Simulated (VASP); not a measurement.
# KRb2FeSi6 (Fm-3m) in VASP: single point with RPBE

Aim: the single point of KRb2FeSi6 with RPBE.

Everything below comes from runs of VASP 6.6.1. Logs are shortened: lines on timing, memory, paths and dates and some standing lists are left out, and cuts for length are marked.

## Step 1: The cell of the first run

It takes space group Fm-3m (No. 225, cubic). The conventional cell has a = 9.209 Å, b = 9.209 Å, c = 9.209 Å, α = 90.00°, β = 90.00°, γ = 90.00°. Fe (site symmetry m-3m) has 6 Si at 1.99 Å within 2.6 Å. Within 2.7 Å of Si (site symmetry 4mm) lie 1 Fe at 1.99 Å and 1 K at 2.62 Å. Rb (site symmetry -43m) has 12 Si at 3.27 Å and 4 Fe at 3.99 Å and 4 K at 3.99 Å within 4.3 Å. K (site symmetry m-3m) has 6 Si at 2.62 Å within 3.5 Å.

## Step 2: Single point, RPBE

Input file POSCAR:

```
KRb2FeSi6
1.0
    0.0000000000      4.6044661800      4.6044661800
    4.6044661800      0.0000000000      4.6044661800
    4.6044661800      4.6044661800      0.0000000000
Fe Si Rb K
1 6 2 1
Direct
    0.0000000000      0.0000000000      0.0000000000
    0.7843000000      0.2157000000      0.2157000000
    0.2157000000      0.7843000000      0.2157000000
    0.2157000000      0.7843000000      0.7843000000
    0.7843000000      0.2157000000      0.7843000000
    0.2157000000      0.2157000000      0.7843000000
    0.7843000000      0.7843000000      0.2157000000
    0.2500000000      0.2500000000      0.2500000000
    0.7500000000      0.7500000000      0.7500000000
    0.5000000000      0.5000000000      0.5000000000
```

Input file INCAR.step1:

```
  PREC = Accurate
  ENCUT = 520
  EDIFF = 1E-6
  ISMEAR = -1
  SIGMA = 0.1
  LREAL = False
  LASPH = True
  NELM = 100
  ALGO = Fast
  ISIF = 2
  LWAVE = False
  LCHARG = True
  LMAXMIX = 4
  GGA = RP
  NBANDS = 40
```

Input file KPOINTS.step1:

```
Automatic mesh
0
Gamma
  7 7 7
```

Input file INCAR.step2:

```
  PREC = Accurate
  ENCUT = 520
  EDIFF = 1E-6
  ISMEAR = -5
  SIGMA = 0.1
  LREAL = False
  LASPH = True
  NELM = 100
  ALGO = Fast
  ISIF = 2
  LWAVE = False
  LCHARG = False
  LMAXMIX = 4
  GGA = RP
  LORBIT = 11
  NBANDS = 40
  NEDOS = 2001
  ICHARG = 11
```

Input file KPOINTS.step2:

```
Automatic mesh
0
Gamma
  11 11 11
```

Potentials or basis: VASP PAW PBE potentials, release 64 (Fe, Si, Rb_sv, K_sv).

Command:

```sh
> cat potpaw_PBE.64/Fe/POTCAR potpaw_PBE.64/Si/POTCAR potpaw_PBE.64/Rb_sv/POTCAR potpaw_PBE.64/K_sv/POTCAR > POTCAR
> cp INCAR.step1 INCAR
> cp KPOINTS.step1 KPOINTS
> mpirun -np 1 vasp_std > vasp.out
> cp INCAR.step2 INCAR
> cp KPOINTS.step2 KPOINTS
> mpirun -np 1 vasp_std > vasp.out
```

OUTCAR:

```text
PREC = Accurate
   ENCUT = 520
   EDIFF = 1E-6
   ISMEAR = -5
   LREAL = False
   LASPH = True
   NELM = 100
   ISIF = 2
   GGA = RP
   LORBIT = 11
   ICHARG = 11

 ion  position               nearest neighbor table
   1  0.000  0.000  0.000-   2 1.99   3 1.99   4 1.99   5 1.99   6 1.99   7 1.99   8 3.99   9 3.99
                             9 3.99   9 3.99   9 3.99   8 3.99   8 3.99   8 3.99
   2  0.784  0.216  0.216-   1 1.99  10 2.62   5 2.81   6 2.81   7 2.81   3 2.81   8 3.27   9 3.27
                             9 3.27   8 3.27
   3  0.216  0.784  0.216-   1 1.99  10 2.62   4 2.81   6 2.81   7 2.81   2 2.81   8 3.27   9 3.27
                             9 3.27   8 3.27
   4  0.216  0.784  0.784-   1 1.99  10 2.62   5 2.81   6 2.81   7 2.81   3 2.81   9 3.27   8 3.27
                             8 3.27   9 3.27
   5  0.784  0.216  0.784-   1 1.99  10 2.62   4 2.81   6 2.81   7 2.81   2 2.81   9 3.27   8 3.27
                             8 3.27   9 3.27
   6  0.216  0.216  0.784-   1 1.99  10 2.62   3 2.81   4 2.81   5 2.81   2 2.81   8 3.27   9 3.27
                             9 3.27   8 3.27
   7  0.784  0.784  0.216-   1 1.99  10 2.62   3 2.81   4 2.81   5 2.81   2 2.81   9 3.27   8 3.27
                             8 3.27   9 3.27
   8  0.250  0.250  0.250-   2 3.27   3 3.27   6 3.27   5 3.27   4 3.27   7 3.27   4 3.27   5 3.27
                             7 3.27   2 3.27   3 3.27   6 3.27   1 3.99  10 3.99   1 3.99   1 3.99
   9  0.750  0.750  0.750-   7 3.27   5 3.27   4 3.27   2 3.27   3 3.27   6 3.27   3 3.27   2 3.27
                             6 3.27   4 3.27   5 3.27   7 3.27  10 3.99   1 3.99  10 3.99  10 3.99
  10  0.500  0.500  0.500-   2 2.62   3 2.62   4 2.62   5 2.62   6 2.62   7 2.62   8 3.99   9 3.99
                             8 3.99   8 3.99   8 3.99   9 3.99   9 3.99   9 3.99

  LATTYP: Found a face centered cubic cell.
 ALAT       =     9.2089323600

  Lattice vectors:

 A1 = (   0.0000000000,   4.6044661800,   4.6044661800)
 A2 = (   4.6044661800,   0.0000000000,   4.6044661800)
 A3 = (   4.6044661800,   4.6044661800,   0.0000000000)

Analysis of symmetry for initial positions (statically):
=====================================================================
 Subroutine PRICEL returns:
 Original cell was already a primitive cell.

 Routine SETGRP: Setting up the symmetry group for a
 face centered cubic supercell.

 Subroutine GETGRP returns: Found 48 space group operations
 (whereof 48 operations were pure point group operations)
 out of a pool of 48 trial point group operations.

The static configuration has the point symmetry O_h .

Analysis of symmetry for dynamics (positions and initial velocities):
=====================================================================
 Subroutine PRICEL returns:
 Original cell was already a primitive cell.

 Routine SETGRP: Setting up the symmetry group for a
 face centered cubic supercell.

 Subroutine GETGRP returns: Found 48 space group operations
 (whereof 48 operations were pure point group operations)
 out of a pool of 48 trial point group operations.

The dynamic configuration has the point symmetry O_h .

 Subroutine INISYM returns: Found 48 space group operations
 (whereof 48 operations are pure point group operations),
 and found     1 'primitive' translations

----------------------------------------------------------------------------------------

                                     Primitive cell

  volume of cell :     195.2396

  direct lattice vectors                    reciprocal lattice vectors
     0.000000000  4.604466180  4.604466180    -0.108590221  0.108590221  0.108590221
     4.604466180  0.000000000  4.604466180     0.108590221 -0.108590221  0.108590221
     4.604466180  4.604466180  0.000000000     0.108590221  0.108590221 -0.108590221

  length of vectors
     6.511698519  6.511698519  6.511698519     0.188083780  0.188083780  0.188083780

  position of ions in fractional coordinates (direct lattice)
     0.000000000  0.000000000  0.000000000
     0.784300000  0.215700000  0.215700000
     0.215700000  0.784300000  0.215700000
     0.215700000  0.784300000  0.784300000
     0.784300000  0.215700000  0.784300000
     0.215700000  0.215700000  0.784300000
     0.784300000  0.784300000  0.215700000
     0.250000000  0.250000000  0.250000000
     0.750000000  0.750000000  0.750000000
     0.500000000  0.500000000  0.500000000

  ion indices of the primitive-cell ions
   primitive index   ion index
                 1           1
                 2           2
                 3           3
                 4           4
                 5           5
                 6           6
                 7           7
                 8           8
                 9           9
                10          10

----------------------------------------------------------------------------------------

 KPOINTS: Automatic mesh

Automatic generation of k-mesh.
 Grid dimensions read from file:
 generate k-points for:   11   11   11

 Generating k-lattice:

  Cartesian coordinates                     Fractional coordinates (reciprocal lattice)
    -0.009871838  0.009871838  0.009871838     0.090909091  0.000000000  0.000000000
     0.009871838 -0.009871838  0.009871838     0.000000000  0.090909091  0.000000000
     0.009871838  0.009871838 -0.009871838     0.000000000  0.000000000  0.090909091

  Length of vectors
     0.017098525  0.017098525  0.017098525

  Shift w.r.t. Gamma in fractional coordinates (k-lattice)
     0.000000000  0.000000000  0.000000000

 TETIRR: Found    201 inequivalent tetrahedra from     7986

 Subroutine IBZKPT returns following result:
 ===========================================

 Found     56 irreducible k-points:

 Following reciprocal coordinates:
            Coordinates               Weight
  0.000000  0.000000  0.000000      1.000000
  0.090909  0.000000  0.000000      8.000000
  0.181818  0.000000  0.000000      8.000000
  0.272727  0.000000  0.000000      8.000000
  0.363636  0.000000  0.000000      8.000000
  0.454545  0.000000  0.000000      8.000000
[... 16 lines left out ...]
 -0.272727  0.181818  0.000000     24.000000
 -0.181818  0.181818  0.000000     12.000000
 [... further k-points ...]
   k-points           NKPTS =     56   k-points in BZ     NKDIM =     56   number of bands    NBANDS=     40
   number of dos      NEDOS =   2001   number of ions     NIONS =     10
   total plane-waves  NPLWV = 110592
   dimension x,y,z NGX =    48 NGY =   48 NGZ =   48
   dimension x,y,z NGXF=    96 NGYF=   96 NGZF=   96
   ions per type =               1   6   2   1
   NGX,Y,Z   is equivalent  to a cutoff of  12.25, 12.25, 12.25 a.u.
   NGXF,Y,Z  is equivalent  to a cutoff of  24.51, 24.51, 24.51 a.u.
 SYSTEM =  unknown system
   PREC   = accura    normal or accurate (medium, high low for compatibility)
   ISTART =      0    job   : 0-new  1-cont  2-samecut
   ICHARG =     11    charge: 1-file 2-atom 10-const
   ISPIN  =      1    spin polarized calculation?
   LNONCOLLINEAR =      F non collinear calculations
   LSORBIT =      F    spin-orbit coupling
   LASPH  =      T    aspherical Exc in radial PAW
   ENCUT  =  520.0 eV  38.22 Ry    6.18 a.u.  12.11 12.11 12.11*2*pi/ulx,y,z
   NELM   =    100;   NELMIN=  2; NELMDL=  0     # of ELM steps
   EDIFF  = 0.1E-05   stopping-criterion for ELM
   LREAL  =      F    real-space projection
   EDIFFG = 0.1E-04   stopping-criterion for IOM
   NSW    =      0    number of steps for IOM
   IBRION =     -1    ionic relax: 0-MD 1-quasi-New 2-CG
   NFREE  =      0    steps in history (QN), initial steepest desc. (CG)
   ISIF   =      2    stress and relaxation
   ISYM   =      2    0-nonsym 1-usesym 2-fastsym
   POTIM  = 0.5000    time-step for ionic-motion
   TEBEG  =    0.0;   TEEND  =   0.0 temperature during run
   PSTRESS=    0.0 pullay stress
   NELECT =      59.0000    total number of electrons
   NUPDOWN=      -1.0000    fix difference up-down
   EMIN   =  10.00;   EMAX   =-10.00  energy-range for DOS
   EFERMI =   0.00;   METHOD = LEGACY
   ISMEAR =    -5;   SIGMA  =   0.10  broadening in eV -4-tet -1-fermi 0-gaus
   EFERMI_NEDOS =   21; number of points for ismear=-14 and -15
   IALGO  =     68    algorithm
   IMIX   =      4    mixing-type and parameters
     AMIX     =   0.40;   BMIX     =  1.00
     AMIX_MAG =   1.60;   BMIX_MAG =  1.00
  volume/ion in A,a.u.               =      19.52       131.75
  Fermi-wavevector in a.u.,A,eV,Ry     =   1.098591  2.076037 16.420915  1.206903
  Thomas-Fermi vector in A             =   2.234972
   LORBIT       =     11    0 simple, 1 ext, 2 COOP (PROOUT), +10 PAW based schemes
   GGA     = RP    functional components
   LHFCALC =     F    Hartree Fock is set to
   AEXX    =    0.0000 exact exchange contribution
   IVDW    =     0    specifies the selected vdW correction
   LEPSILON=     F    determine dielectric tensor
   LRPA    =     F    only Hartree local field effects (RPA)
 non-spin polarized calculation
 RMM-DIIS sequential band-by-band and
 Fermi weights with tetrahedron method with Bloechl corrections
  energy-cutoff  :      520.00
  volume of cell :      195.24
 maximum number of plane-waves:      5281

 number of electron      59.0000005 magnetization

 Free energy of the ion-electron system (eV)
  ---------------------------------------------------
  ext. energy  EPLUGINS =         0.00000000
  ---------------------------------------------------
  free energy    TOTEN  =       -27.87185295 eV

  energy without entropy =      -27.87185295  energy(sigma->0) =      -27.87185295

 E-fermi :   5.0808     XC(G=0):  -9.8959

 val. band max:        5.0455945777   @ k =   0.4545   0.2727   0.0909
 cond. band min:       5.0968745333   @ k =  -0.4545   0.1818   0.0909
 fundamental gap:      0.0512799556
 Fermi energy:         5.0807609034

 k-point     1 :       0.0000    0.0000    0.0000
  band No.  band energies     occupation
      1     -23.6569      2.00000
      2     -21.3412      2.00000
      3     -21.3172      2.00000
      4      -7.7160      2.00000
      5      -7.7160      2.00000
      6      -7.7160      2.00000
[... 32 lines left out ...]
     39       9.4437      0.00000
     40       9.4747      0.00000

 k-point     2 :       0.0909    0.0000    0.0000
  band No.  band energies     occupation
      1     -23.6569      2.00000
      2     -21.3407      2.00000
      3     -21.3176      2.00000
      4      -7.7233      2.00000
      5      -7.7171      2.00000
      6      -7.7171      2.00000
[... 935 lines left out ...]
     39       8.7600      0.00000
     40       9.9261      0.00000

 k-point    24 :      -0.1818    0.1818    0.0000
  band No.  band energies     occupation
      1     -23.6566      2.00000
      2     -21.3365      2.00000
      3     -21.3217      2.00000
      4      -7.7707      2.00000
      5      -7.7371      2.00000
      6      -7.7210      2.00000
[... 32 lines left out ...]
     39       8.9747      0.00000
     40       9.7122      0.00000

 [... further k-points ...]

------------------------ aborting loop because EDIFF is reached ----------------------------------------

  FORCE on cell =-STRESS in cart. coord.  units (eV):
  Direction    XX          YY          ZZ          XY          YZ          ZX
  --------------------------------------------------------------------------------------
  -------------------------------------------------------------------------------------
  Total       36.0760859     36.0760859     36.0760859      0.0000000     -0.0000000     -0.0000000
  in kB      296.0480038    296.0480038    296.0480038      0.0000000     -0.0000000     -0.0000000
  external PRESSURE =     296.0480038 kB  Pullay stress =       0.0000000 kB

 VOLUME and BASIS-vectors are now :
 -----------------------------------------------------------------------------
  energy-cutoff  :      520.00
  volume of cell :      195.24
      direct lattice vectors                 reciprocal lattice vectors
     0.000000000  4.604466180  4.604466180    -0.108590221  0.108590221  0.108590221
     4.604466180  0.000000000  4.604466180     0.108590221 -0.108590221  0.108590221
     4.604466180  4.604466180  0.000000000     0.108590221  0.108590221 -0.108590221

 POSITION                                       TOTAL-FORCE (eV/Angst)
 -----------------------------------------------------------------------------------
      0.00000      0.00000      0.00000        -0.000000     -0.000000     -0.000000
      1.98637      4.60447      4.60447         2.738604     -0.000000     -0.000000
      4.60447      1.98637      4.60447        -0.000000      2.738604     -0.000000
      7.22257      4.60447      4.60447        -2.738604     -0.000000     -0.000000
      4.60447      7.22257      4.60447        -0.000000     -2.738604     -0.000000
      4.60447      4.60447      1.98637        -0.000000     -0.000000      2.738604
      4.60447      4.60447      7.22257        -0.000000     -0.000000     -2.738604
      2.30223      2.30223      2.30223        -0.000000     -0.000000     -0.000000
      6.90670      6.90670      6.90670        -0.000000      0.000000     -0.000000
      4.60447      4.60447      4.60447        -0.000000     -0.000000     -0.000000
 -----------------------------------------------------------------------------------
    total drift:                               -0.000000     -0.000000     -0.000000

  FREE ENERGIE OF THE ION-ELECTRON SYSTEM (eV)
  ---------------------------------------------------
  free  energy   TOTEN  =       -27.8718529525 eV

  energy  without entropy=      -27.8718529525  energy(sigma->0) =      -27.87185295

 total charge

# of ion       s       p       d       tot
------------------------------------------
    1        0.789   1.107   7.252   9.148
    2        0.888   0.796   0.000   1.684
    3        0.888   0.796   0.000   1.684
    4        0.888   0.796   0.000   1.684
    5        0.888   0.796   0.000   1.684
    6        0.888   0.796   0.000   1.684
    7        0.888   0.796   0.000   1.684
    8        1.961   5.326   0.095   7.381
    9        1.961   5.326   0.095   7.381
   10        2.008   5.687   0.233   7.928
--------------------------------------------------
tot         12.047  22.221   7.675  41.943
```

Run time: 13 min. Hardware: 1 thread of AMD EPYC 9R45 (Zen 5), shared host; peak memory 0.56 GiB.

Results:

```yaml
Valence_electrons_inside_the_program's_atomic_spheres: Fe 9.15; Si 1.68; Rb 7.38; K 7.93
```

Caveat: the PAW data sets were made with another functional, which shifts forces and pressure a little; the run has no spin polarisation; tetrahedron occupations give inexact forces and stress in metals. Spin polarisation is off, so any magnetic state and its effect on volume and gap are missing.
